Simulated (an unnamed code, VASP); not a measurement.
# Two plane-wave programs on CaCu3C2

Contents of INCAR:

```
SYSTEM = CaCu3C2
PREC = Accurate
ENCUT = 600
EDIFF = 1E-6
ISMEAR = 0
SIGMA = 0.1
LREAL = .False.
LASPH = .True.
NELM = 80
ALGO = Normal
ISIF = 3
LWAVE = .False.
LCHARG = .False.
GGA = PE
IBRION = 2
NSW = 90
EDIFFG = -0.04
```

KPOINTS

```
regular mesh
0
Gamma
  4 4 4
  0 0 0
```

The input POSCAR:

```
CaCu3C2
1.0
   -2.7554729400      2.7554729400      3.0702257700
    2.7554729400     -2.7554729400      3.0702257700
    2.7554729400      2.7554729400     -3.0702257700
Ca Cu C
1 3 2
Direct
    0.0000000000      0.0000000000      0.0000000000
    0.5000000000      0.0000000000      0.5000000000
    0.0000000000      0.5000000000      0.5000000000
    0.5000000000      0.5000000000      0.0000000000
    0.7500000000      0.2500000000      0.5000000000
    0.2500000000      0.7500000000      0.5000000000
```

Input for the unnamed code:

```yaml
crystal:
  lattice:
    - [-2.75547294, 2.75547294, 3.07022577]
    - [2.75547294, -2.75547294, 3.07022577]
    - [2.75547294, 2.75547294, -3.07022577]
  atoms:
    - { symbol: Ca, position: [0.0, 0.0, 0.0] }
    - { symbol: Cu, position: [0.5, 0.0, 0.5] }
    - { symbol: Cu, position: [0.0, 0.5, 0.5] }
    - { symbol: Cu, position: [0.5, 0.5, 0.0] }
    - { symbol: C, position: [0.75, 0.25, 0.5] }
    - { symbol: C, position: [0.25, 0.75, 0.5] }
basis:
  ecutwfc: 420
kpoints:
  mp_grid: { grid: [4, 4, 4] }
hamiltonian:
  xc: pbe
scf:
  occupations: { method: gaussian, width: 0.1 }
  lower_state_search: "off"
output:
  forces: true
  stress: true
  eigenvalues: true
relax:
  adjacent_minimum: "off"
  f_tol: 0.04
  max_steps: 70
  cell: { stress_tol: 0.4 }
```

Alike in both runs: task relaxation of cell and atoms; functional PBE; k mesh 4 × 4 × 4; occupations gaussian, width 0.1 eV; no spin polarisation.

```csv
,VASP,unnamed code
version,VASP 6.6.1,unnamed code
potentials or method,"VASP PAW PBE potentials, release 64 (Ca_sv, Cu, C)","scalar-relativistic, plane waves, PAW"
plane-wave cutoff (eV),600,420
valence electrons in the cell,51,75
```

VASP gave:

| Item | Value |
| --- | --- |
| gap on the k mesh at the Fermi level, each at its own relaxed structure (eV) | none |
| relaxed volume (Å³/atom) | 16.78 |
| relaxed length of the cell vector where the two differ most in proportion (Å) | 5.174 |

Problem. What did the unnamed code give for the same quantities?

Solution. gap on the k mesh at the Fermi level, each at its own relaxed structure (eV): none; relaxed volume (Å³/atom): 16.73; relaxed length of the cell vector where the two differ most in proportion (Å): 5.169.

A gap of «none» marks a metal or a gap that the smearing closes. VASP's potentials hold 51 valence electrons a cell and the unnamed code's 75, so a difference there can come from the potentials and not from the codes.

The k mesh is coarse, so the values compare programs but aren't converged.

Cost of the runs:

|  | unnamed code | VASP |
| --- | --- | --- |
| wall time | 37 s | not given |
| run on | 1 thread | 1 core |
| processor | Arm Neoverse V1 | Intel Xeon Platinum 8488C (Sapphire Rapids) |
| launch command | `dft run input.yaml --threads 1 --pin off --max-ram 2560MiB --backend cpu --events-out ev --progress --plain --runs-dir out` | `mpirun -np 1 vasp_std > vasp.out` |

Each run was timed once on a shared host, so it is rough. The unnamed code's time covers its whole relaxation, of 9 steps. The unnamed code was a development build.
